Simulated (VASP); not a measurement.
Set up this calculation in VASP 6.6.1, as the native input.

```
Task                   : single point
Functional             : PBE
Potentials or basis    : VASP PAW PBE potentials, release 64 (Zn, Se)
Cutoff                 : 400 eV
k mesh                 : 3 × 3 × 3
Occupations            : gaussian, width 0.1 eV
Spin                   : no spin polarisation
Dipole correction      : no
Further INCAR settings : ALGO = Normal; EDIFF = 1e-06; NBANDS = 16
```

The structure of ZnSe lies in POSCAR:

```
ZnSe
1.0
    0.0000000000      2.8324425407      2.8324425407
    2.8324425407      0.0000000000      2.8324425407
    2.8324425407      2.8324425407      0.0000000000
Zn Se
1 1
Direct
    0.0009001065     -0.0004527894     -0.0012249145
    0.7492547402      0.7503749748      0.7510139992
```

The input as run:

INCAR

```
SYSTEM = ZnSe
ALGO = Normal ; EDIFF = 1E-6
ENCUT = 400 ; GGA = PE
GGA_COMPAT = .False. ; ISIF = 2
ISMEAR = 0 ; LASPH = .True.
LCHARG = .False. ; LREAL = .False.
LWAVE = .False. ; NBANDS = 16
NELM = 120 ; PREC = Accurate
SIGMA = 0.1
```

KPOINTS

```
k-points
0
Gamma
  3 3 3
  0 0 0
```

Potentials or basis: VASP PAW PBE potentials, release 64 (Zn, Se).

Command:

```bash
$ cat potpaw_PBE.64/Zn/POTCAR potpaw_PBE.64/Se/POTCAR > POTCAR
$ mpirun -np 1 vasp_std > vasp.out
```

Results of the run:

```yaml
Pressure: 3.6 GPa
Largest_force: 0.052 eV/Å
Band_gap_on_the_k_mesh: 1.25 eV, direct
```

Caveat: the k points lie up to 0.64 Å⁻¹ apart.

It took 7.5 s on 1 thread of AMD EPYC 7R13 (shared host), peak memory 0.15 GiB.
